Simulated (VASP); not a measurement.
# PtSe2 in VASP: single point with PBE+D3(BJ)

Aim: the single point of PtSe2 with PBE+D3(BJ).

All numbers are computed with VASP 6.6.1; they aren't measurements. Logs are shortened: lines on timing, memory, paths and dates and some standing lists are left out, and cuts for length are marked.

## 1. The cell of the first run

The cell holds a slab with vacuum, 3 atoms: a = 3.318 Å, b = 3.318 Å, c = 32.000 Å, α = 90.00°, β = 90.00°, γ = 120.00°.

## 2. Single point, PBE+D3(BJ)

Contents of INCAR:

```
PREC = Accurate
ENCUT = 400
EDIFF = 1E-6
ISMEAR = 0
SIGMA = 0.1
LREAL = F
LASPH = T
NELM = 120
ALGO = Normal
ISIF = 2
LWAVE = F
LCHARG = F
LDIPOL = T
IDIPOL = 3
DIPOL = 0.5 0.5 0.500
GGA = PE
IVDW = 12
NBANDS = 18
GGA_COMPAT = F
NELMDL = -8
```

Contents of KPOINTS:

```
Automatic mesh
0
Gamma
  6 6 1
```

Contents of POSCAR:

```
PtSe2
1.0
    3.3175241600      0.0000000000      0.0000000000
   -1.6587620800      2.8730602002      0.0000000000
    0.0000000000      0.0000000000     32.0000000000
Pt Se
1 2
Direct
    0.0000000000      0.0000000000      0.5000000000
    0.3333333333      0.6666666667      0.5486650622
    0.3333333333      0.6666666667      0.4513349378
```

Potentials or basis: VASP PAW PBE potentials, release 64 (Pt, Se).

The run is started by

```bash
> cat potpaw_PBE.64/Pt/POTCAR potpaw_PBE.64/Se/POTCAR > POTCAR
> mpirun -np 1 vasp_std > vasp.out
```

OUTCAR:

```text
PREC = Accurate
   ENCUT = 400
   EDIFF = 1E-6
   ISMEAR = 0
   LREAL = F
   LASPH = T
   NELM = 120
   ISIF = 2
   GGA = PE
   IVDW = 12
   NELMDL = -8
 IVDW          = 12

 ion  position               nearest neighbor table
   1  0.000  0.000  0.500-   2 2.47   3 2.47   2 2.47   3 2.47   2 2.47   3 2.47
   2  0.333  0.667  0.549-   1 2.47   1 2.47   1 2.47
   3  0.333  0.667  0.451-   1 2.47   1 2.47   1 2.47

  LATTYP: Found a hexagonal cell.
 ALAT       =     3.3175241600
 C/A-ratio  =     9.6457473877

  Lattice vectors:

 A1 = (   3.3175241600,   0.0000000000,   0.0000000000)
 A2 = (  -1.6587620800,   2.8730602002,   0.0000000000)
 A3 = (   0.0000000000,   0.0000000000,  32.0000000000)

Analysis of symmetry for initial positions (statically):
=====================================================================
 Subroutine PRICEL returns:
 Original cell was already a primitive cell.

 Routine SETGRP: Setting up the symmetry group for a
 hexagonal supercell.

 Subroutine GETGRP returns: Found 12 space group operations
 (whereof 12 operations were pure point group operations)
 out of a pool of 24 trial point group operations.

The static configuration has the point symmetry D_3h.

Analysis of symmetry for dynamics (positions and initial velocities):
=====================================================================
 Subroutine PRICEL returns:
 Original cell was already a primitive cell.

 Routine SETGRP: Setting up the symmetry group for a
 hexagonal supercell.

 Subroutine GETGRP returns: Found 12 space group operations
 (whereof 12 operations were pure point group operations)
 out of a pool of 24 trial point group operations.

The dynamic configuration has the point symmetry D_3h.

 Subroutine INISYM returns: Found 12 space group operations
 (whereof 12 operations are pure point group operations),
 and found     1 'primitive' translations

----------------------------------------------------------------------------------------

                                     Primitive cell

  volume of cell :     305.0063

  direct lattice vectors                    reciprocal lattice vectors
     3.317524160  0.000000000  0.000000000     0.301429606  0.174030464  0.000000000
    -1.658762080  2.873060200  0.000000000     0.000000000  0.348060928  0.000000000
     0.000000000  0.000000000 32.000000000     0.000000000  0.000000000  0.031250000

  length of vectors
[... 71 lines left out ...]
   NFREE  =      0    steps in history (QN), initial steepest desc. (CG)
   ISIF   =      2    stress and relaxation
   ISYM   =      2    0-nonsym 1-usesym 2-fastsym
   POTIM  = 0.5000    time-step for ionic-motion
   TEBEG  =    0.0;   TEEND  =   0.0 temperature during run
   PSTRESS=    0.0 pullay stress
   NELECT =      22.0000    total number of electrons
   NUPDOWN=      -1.0000    fix difference up-down
   EMIN   =  10.00;   EMAX   =-10.00  energy-range for DOS
   EFERMI =   0.00;   METHOD = LEGACY
   ISMEAR =     0;   SIGMA  =   0.10  broadening in eV -4-tet -1-fermi 0-gaus
   EFERMI_NEDOS =   21; number of points for ismear=-14 and -15
   IALGO  =     38    algorithm
   IMIX   =      4    mixing-type and parameters
     AMIX     =   0.40;   BMIX     =  1.00
     AMIX_MAG =   1.60;   BMIX_MAG =  1.00
  volume/ion in A,a.u.               =     101.67       686.09
  Fermi-wavevector in a.u.,A,eV,Ry     =   0.681469  1.287790  6.318546  0.464400
  Thomas-Fermi vector in A             =   1.760261
   LORBIT       =      0    0 simple, 1 ext, 2 COOP (PROOUT), +10 PAW based schemes
   GGA     = PE    functional components
   LHFCALC =     F    Hartree Fock is set to
   AEXX    =    0.0000 exact exchange contribution
   IVDW    =    12    specifies the selected vdW correction
   LEPSILON=     F    determine dielectric tensor
   LRPA    =     F    only Hartree local field effects (RPA)
 non-spin polarized calculation
 Gauss-broadening in eV      SIGMA  =   0.10
  energy-cutoff  :      400.00
  volume of cell :      305.01
 maximum number of plane-waves:      5673
 NGX is ok and might be reduce to    24
   NGX = 11   NGY = 11   NGZ =105

 dipolmoment           0.000000      0.000000      0.000000 electrons x Angstroem

 number of electron      22.0000000 magnetization

 dipolmoment           0.000000      0.000000     -0.000000 electrons x Angstroem

 Free energy of the ion-electron system (eV)
  ---------------------------------------------------
  ext. energy  EPLUGINS =         0.00000000
  ---------------------------------------------------
  free energy    TOTEN  =       -12.42807949 eV

  energy without entropy =      -12.40794773  energy(sigma->0) =      -12.41801361

 E-fermi :  -2.4102     XC(G=0):  -2.4812

 val. band max:       -2.4118376406   @ k =   0.1667  -0.0000   0.0000
 cond. band min:      -2.3760533366   @ k =   0.3333   0.3333   0.0000
 fundamental gap:      0.0357843040
 Fermi energy:        -2.4102467523

 k-point     1 :       0.0000    0.0000    0.0000
  band No.  band energies     occupation
      1     -18.3938      2.00000
      2     -16.8568      2.00000
      3      -9.8674      2.00000
      4      -7.6067      2.00000
      5      -7.6067      2.00000
      6      -7.0707      2.00000
[... 124 lines left out ...]
      5      -8.0375      2.00000
      6      -7.7555      2.00000
[... 10 lines left out ...]
     17       6.3246      0.00000
     18       6.5141      0.00000

------------------------ aborting loop because EDIFF is reached ----------------------------------------

 vacuum level on the upper side and lower side of the slab       (xc-potential included)        -0.138        -0.138

 Edisp (eV)   -1.07321

 E8    (eV) :    -0.4896

  FORCE on cell =-STRESS in cart. coord.  units (eV):
  Direction    XX          YY          ZZ          XY          YZ          ZX
  --------------------------------------------------------------------------------------
  -------------------------------------------------------------------------------------
  Total       6.23124     6.23124     4.49213     0.00000    -0.00000    -0.00000
  in kB      32.73226    32.73226    23.59688     0.00000    -0.00000    -0.00000
  external pressure =       29.69 kB  Pullay stress =        0.00 kB

 VOLUME and BASIS-vectors are now :
 -----------------------------------------------------------------------------
  energy-cutoff  :      400.00
  volume of cell :      305.01
      direct lattice vectors                 reciprocal lattice vectors
     3.317524160  0.000000000  0.000000000     0.301429606  0.174030464  0.000000000
    -1.658762080  2.873060200  0.000000000     0.000000000  0.348060928  0.000000000
     0.000000000  0.000000000 32.000000000     0.000000000  0.000000000  0.031250000

 POSITION                                       TOTAL-FORCE (eV/Angst)
 -----------------------------------------------------------------------------------
      0.00000      0.00000     16.00000         0.000000      0.000000     -0.000000
     -0.00000      1.91537     17.55728         0.000000     -0.000000      1.452155
     -0.00000      1.91537     14.44272        -0.000000      0.000000     -1.452155
 -----------------------------------------------------------------------------------
    total drift:                                0.000000     -0.000000     -0.000000

  FREE ENERGIE OF THE ION-ELECTRON SYSTEM (eV)
  ---------------------------------------------------
  free  energy   TOTEN  =       -13.5012913890 eV

  energy  without entropy=      -13.4811596272  energy(sigma->0) =      -13.49122551

 vacuum level on the upper side and lower side of the slab         2.155         2.155
```

Wall time 33 s (1 thread of Intel Xeon 8481C, shared host); peak memory 0.34 GiB.

What came out:

| Property | Result |
| --- | --- |
| Free energy | -13.5013 eV |
| Largest force | 1.452 eV/Å |
| Band gap on the k mesh | zero (bands 11 and 12 overlap by 1.43 eV) |
| Dispersion energy per atom | -0.358 eV |

Forces on the atoms (eV/Å):
```
Pt   0.000  0.000  0.000
Se   0.000  0.000  1.452
Se   0.000  0.000 -1.452
```

Caveat: the k points lie up to 0.36 Å⁻¹ apart, too coarse for converged energies and pressures of a metal; spin-orbit coupling is left out, which moves the levels of the heavy elements.

The gap in the log of VASP goes by the Fermi energy; the results here count the filled bands.